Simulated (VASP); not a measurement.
# HfC (Fm-3m) in VASP: notebook

HfC is run at these levels: LDA, PBE; tasks: relaxation of cell and atoms, single point.

Program: VASP 6.6.1. These are calculated values, not measurements. Logs are shortened: lines on timing, memory, paths and dates and some standing lists are left out, and cuts for length are marked.

## 1. The cell of the first run

It takes space group Fm-3m (No. 225, cubic). Conventional cell: a = 4.650 Å, b = 4.650 Å, c = 4.650 Å, α = 90.00°, β = 90.00°, γ = 90.00°. Within 3.1 Å of Hf (site symmetry m-3m) lie 6 C at 2.33 Å. Within 3.1 Å of C (site symmetry m-3m) lie 6 Hf at 2.33 Å.

## 2. Relaxation of cell and atoms, LDA

File INCAR:

```
ALGO = Normal
EDIFF = 1E-7
EDIFFG = -0.05
ENCUT = 600
GGA = CA
GGA_COMPAT = False
IBRION = 2
ISIF = 3
ISMEAR = -1
LASPH = True
LCHARG = False
LREAL = False
LWAVE = False
NELM = 120
NELMIN = 4
NSW = 80
PREC = Accurate
SIGMA = 0.05
```

File KPOINTS:

```
k-points
0
Gamma
  10 10 10
```

File POSCAR:

```
HfC
1.0
    0.0000000000      2.3250000000      2.3250000000
    2.3250000000      0.0000000000      2.3250000000
    2.3250000000      2.3250000000      0.0000000000
Hf C
1 1
Direct
    0.5000000000      0.5000000000      0.5000000000
    0.0000000000      0.0000000000      0.0000000000
```

Potentials or basis: VASP PAW LDA potentials, release 64 (Hf_pv, C).

Command:

```sh
cat potpaw_LDA.64/Hf_pv/POTCAR potpaw_LDA.64/C/POTCAR > POTCAR
mpirun -np 1 vasp_std > vasp.out
```

OUTCAR:

```text
EDIFF = 1E-7
   EDIFFG = -0.05
   ENCUT = 600
   GGA = CA
   IBRION = 2
   ISIF = 3
   ISMEAR = -1
   LASPH = True
   LREAL = False
   NELM = 120
   NELMIN = 4
   NSW = 80
   PREC = Accurate

 ion  position               nearest neighbor table
   1  0.500  0.500  0.500-   2 2.33   2 2.33   2 2.33   2 2.33   2 2.33   2 2.33
   2  0.000  0.000  0.000-   1 2.33   1 2.33   1 2.33   1 2.33   1 2.33   1 2.33

  LATTYP: Found a face centered cubic cell.
 ALAT       =     4.6500000000

  Lattice vectors:

 A1 = (   0.0000000000,   2.3250000000,   2.3250000000)
 A2 = (   2.3250000000,   0.0000000000,   2.3250000000)
 A3 = (   2.3250000000,   2.3250000000,   0.0000000000)

Analysis of symmetry for initial positions (statically):
=====================================================================
 Subroutine PRICEL returns:
 Original cell was already a primitive cell.

 Routine SETGRP: Setting up the symmetry group for a
 face centered cubic supercell.

 Subroutine GETGRP returns: Found 48 space group operations
 (whereof 48 operations were pure point group operations)
 out of a pool of 48 trial point group operations.

The static configuration has the point symmetry O_h .

Analysis of symmetry for dynamics (positions and initial velocities):
=====================================================================
 Subroutine PRICEL returns:
 Original cell was already a primitive cell.

 Routine SETGRP: Setting up the symmetry group for a
 face centered cubic supercell.

 Subroutine GETGRP returns: Found 48 space group operations
 (whereof 48 operations were pure point group operations)
 out of a pool of 48 trial point group operations.

The dynamic configuration has the point symmetry O_h .

 Subroutine INISYM returns: Found 48 space group operations
 (whereof 48 operations are pure point group operations),
 and found     1 'primitive' translations

----------------------------------------------------------------------------------------

                                     Primitive cell

  volume of cell :      25.1362

  direct lattice vectors                    reciprocal lattice vectors
     0.000000000  2.325000000  2.325000000    -0.215053763  0.215053763  0.215053763
     2.325000000  0.000000000  2.325000000     0.215053763 -0.215053763  0.215053763
[... 95 lines left out ...]
   PSTRESS=    0.0 pullay stress
   NELECT =      14.0000    total number of electrons
   NUPDOWN=      -1.0000    fix difference up-down
   EMIN   =  10.00;   EMAX   =-10.00  energy-range for DOS
   EFERMI =   0.00;   METHOD = LEGACY
   ISMEAR =    -1;   SIGMA  =   0.05  broadening in eV -4-tet -1-fermi 0-gaus
   EFERMI_NEDOS =   21; number of points for ismear=-14 and -15
   IALGO  =     38    algorithm
   IMIX   =      4    mixing-type and parameters
     AMIX     =   0.40;   BMIX     =  1.00
     AMIX_MAG =   1.60;   BMIX_MAG =  1.00
  volume/ion in A,a.u.               =      12.57        84.81
  Fermi-wavevector in a.u.,A,eV,Ry     =   1.346949  2.545365 24.684672  1.814272
  Thomas-Fermi vector in A             =   2.474740
   LORBIT       =      0    0 simple, 1 ext, 2 COOP (PROOUT), +10 PAW based schemes
   GGA     = CA    functional components
   LHFCALC =     F    Hartree Fock is set to
   AEXX    =    0.0000 exact exchange contribution
   IVDW    =     0    specifies the selected vdW correction
   LEPSILON=     F    determine dielectric tensor
   LRPA    =     F    only Hartree local field effects (RPA)
 conjugate gradient relaxation of ions
 non-spin polarized calculation
  energy-cutoff  :      600.00
  volume of cell :       25.14
 maximum number of plane-waves:       869
 NGX is ok and might be reduce to    28

--------------------------------------- Ionic step        1  -------------------------------------------

 number of electron      14.0000000 magnetization

 Free energy of the ion-electron system (eV)
  ---------------------------------------------------
  ext. energy  EPLUGINS =         0.00000000
  ---------------------------------------------------
  free energy    TOTEN  =       -22.85067094 eV

  energy without entropy =      -22.84790899  energy(sigma->0) =      -22.84928997

------------------------ aborting loop because EDIFF is reached ----------------------------------------

  FORCE on cell =-STRESS in cart. coord.  units (eV):
  Direction    XX          YY          ZZ          XY          YZ          ZX
  --------------------------------------------------------------------------------------
  -------------------------------------------------------------------------------------
  Total       -1.8296052     -1.8296052     -1.8296052     -0.0000000     -0.0000000      0.0000000
  in kB     -116.6189421   -116.6189421   -116.6189421     -0.0000000     -0.0000000      0.0000000
  external PRESSURE =    -116.6189421 kB  Pullay stress =       0.0000000 kB
[... 59 lines left out ...]
--------------------------------------- Ionic step        3  -------------------------------------------

 number of electron      13.9999999 magnetization

 Free energy of the ion-electron system (eV)
  ---------------------------------------------------
  ext. energy  EPLUGINS =         0.00000000
  ---------------------------------------------------
  free energy    TOTEN  =       -22.89549076 eV

  energy without entropy =      -22.89284612  energy(sigma->0) =      -22.89416844

 E-fermi :   6.2441     XC(G=0): -12.7175

 val. band max:        6.2260307625   @ k =   0.5000   0.5000   0.0000
 cond. band min:       6.3553383691   @ k =   0.1000   0.1000   0.0000
 fundamental gap:      0.1293076066
 Fermi energy:         6.2440955336

 k-point     1 :       0.0000    0.0000    0.0000
  band No.  band energies     occupation
      1     -22.9522      2.00000
      2     -22.9522      2.00000
      3     -22.9522      2.00000
      4      -6.1552      2.00000
      5       7.2723      0.00000
      6       7.2723      0.00000
      7       7.2723      0.00000
      8       7.5370      0.00000
      9       7.5370      0.00000
     10       7.5370      0.00000
     11       9.6925      0.00000
[... 309 lines left out ...]
 k-point    24 :       0.4000    0.3000    0.0000
  band No.  band energies     occupation
      1     -23.5517      2.00000
      2     -23.1925      2.00000
      3     -23.1670      2.00000
      4      -3.9607      2.00000
      5       2.4823      2.00000
      6       4.3029      2.00000
      7       5.5294      2.00000
      8       6.4278      0.04953
      9      11.8003      0.00000
     10      12.8544      0.00000
     11      12.9895      0.00000

 [... further k-points ...]
[... 5 lines left out ...]
  --------------------------------------------------------------------------------------
  -------------------------------------------------------------------------------------
  Total       -0.0516512     -0.0516512     -0.0516512     -0.0000000     -0.0000000      0.0000000
  in kB       -3.4503757     -3.4503757     -3.4503757     -0.0000000     -0.0000000      0.0000000
  external PRESSURE =      -3.4503757 kB  Pullay stress =       0.0000000 kB
[... 17 lines left out ...]
  FREE ENERGIE OF THE ION-ELECTRON SYSTEM (eV)
  ---------------------------------------------------
  free  energy   TOTEN  =       -22.8954907575 eV

  energy  without entropy=      -22.8928461153  energy(sigma->0) =      -22.89416844

 reached required accuracy - stopping structural energy minimisation
```

OSZICAR:

```text
N       E                     dE             d eps       ncg     rms          rms(c)
DAV:   1     0.240821067787E+02    0.24082E+02   -0.89600E+03  1034   0.140E+03
DAV:   2    -0.241442362529E+02   -0.48226E+02   -0.45163E+02  1309   0.227E+02
DAV:   3    -0.260169974022E+02   -0.18728E+01   -0.18498E+01  1382   0.334E+01
[... 35 lines left out ...]
DAV:  11    -0.228954957552E+02    0.74640E-05   -0.44154E-06  1126   0.168E-02    0.607E-02
DAV:  12    -0.228954942967E+02    0.14585E-05   -0.55934E-07  1139   0.603E-03    0.509E-02
DAV:  13    -0.228954920819E+02    0.22149E-05   -0.16527E-06  1135   0.971E-03    0.304E-02
DAV:  14    -0.228954908370E+02    0.12448E-05   -0.23276E-06  1149   0.117E-02    0.825E-03
DAV:  15    -0.228954907575E+02    0.79515E-07   -0.14720E-07   645   0.324E-03
   3 F= -.22895491E+02 E0= -.22894168E+02  d E =-.448198E-01
```

Run time: 65 s. Hardware: 1 thread of Intel Xeon 8481C, shared host; peak memory 0.16 GiB.

Results:

| Property | Result |
| --- | --- |
| Free energy | -22.8955 eV |
| Relaxed volume | 11.99 Å³/atom |
| Relaxed cell | a = 3.237 Å, b = 3.237 Å, c = 3.237 Å, α = 60.00°, β = 60.00°, γ = 60.00° |
| Space group after relaxing (to 0.1 Å) | Fm-3m (No. 225) |
| Energy gained by relaxing | 22.4 meV/atom |
| Ionic steps | 3 |
| Pressure after relaxing | -0.3 GPa |
| Band gap on the k mesh | zero (bands 7 and 8 overlap by 1.43 eV) |

The path:
```
step  energy change (eV)  largest force (eV/Å)  pressure (GPa)  volume (Å³)
   1              0.0000                0.0000          -11.66        25.14
   2              0.1157                0.0000           27.68        21.95
   3             -0.0448                0.0000           -0.35        23.98
```

Final structure:
```cif
data_structure
_symmetry_space_group_name_H-M 'P 1'
_symmetry_Int_Tables_number 1
_cell_length_a 3.2370
_cell_length_b 3.2370
_cell_length_c 3.2370
_cell_angle_alpha 60.000
_cell_angle_beta 60.000
_cell_angle_gamma 60.000
_cell_volume 23.98
loop_
_atom_site_label
_atom_site_type_symbol
_atom_site_fract_x
_atom_site_fract_y
_atom_site_fract_z
_atom_site_occupancy
Hf1 Hf 0.50000 0.50000 0.50000 1
C1 C 0.00000 0.00000 0.00000 1
```

Levels at points of the mesh, in eV from the Fermi level:
```csv
k point,band 3,band 4,band 5,band 6,band 7,band 8,band 9,band 10,band 11
"(0.00, 0.00, 0.00)",-29.20,-12.40,1.03,1.03,1.03,1.29,1.29,1.29,3.45
"(0.50, 0.00, 0.00)",-29.28,-8.28,-6.36,-3.18,-3.18,5.46,5.46,5.98,6.86
"(0.50, 0.50, 0.00)",-29.48,-10.47,-2.46,-2.01,-0.02,-0.02,5.50,6.99,6.99
```

Caveat: spin-orbit coupling is left out, which moves the levels of the heavy elements. Zero-point motion and thermal expansion aren't in these numbers.

## 3. Single point, PBE

File INCAR:

```
PREC     = Accurate       # precision mode
ENCUT    = 600            # plane-wave cutoff, eV
EDIFF    = 1E-6           # SCF threshold, eV
ISMEAR   = -1             # smearing method
SIGMA    = 0.05           # smearing width, eV
LREAL    = F              # projectors in reciprocal space
LASPH    = T              # aspherical terms in the spheres
NELM     = 120            # most SCF steps
ALGO     = Normal         # electronic algorithm
ISIF     = 2              # what is computed and relaxed
LWAVE    = F              # write WAVECAR
LCHARG   = T              # write CHGCAR
GGA      = PE             # functional
LELF     = T              # ELF
LVHAR    = T            
NBANDS   = 14             # bands
GGA_COMPAT= F
```

File KPOINTS:

```
regular mesh
0
Gamma
  10 10 10
```

File POSCAR:

```
HfC
1.0
    0.0000000000      2.3257660467      2.3257660467
    2.3257660467      0.0000000000      2.3257660467
    2.3257660467      2.3257660467      0.0000000000
Hf C
1 1
Direct
    0.5000000000      0.5000000000      0.5000000000
    0.0000000000      0.0000000000      0.0000000000
```

Potentials or basis: VASP PAW PBE potentials, release 64 (Hf_pv, C).

Command:

```sh
cat potpaw_PBE.64/Hf_pv/POTCAR potpaw_PBE.64/C/POTCAR > POTCAR
mpirun -np 1 vasp_std > vasp.out
```

Wall time 20 s (1 thread of Intel Xeon 8481C, shared host); peak memory 0.17 GiB.

It converged, with:

```yaml
Free_energy: -21.0453 eV
Pressure: -0.7 GPa
Band_gap_on_the_k_mesh: zero (bands 7 and 8 overlap by 1.41 eV)
```

Levels at points of the mesh, in eV from the Fermi level:
```tsv
k point	band 4	band 5	band 6	band 7	band 8	band 9	band 10	band 11
(0.00, 0.00, 0.00)	-12.33	0.97	0.97	0.97	1.36	1.36	1.36	3.36
(0.50, 0.00, 0.00)	-8.60	-6.16	-3.01	-3.01	5.28	5.28	5.75	6.52
(0.50, 0.50, 0.00)	-10.43	-2.62	-1.80	-0.13	-0.13	5.27	6.70	6.70
```

Caveat: spin-orbit coupling is left out, which moves the levels of the heavy elements.

The gap in the log of VASP goes by the Fermi energy; the results here count the filled bands.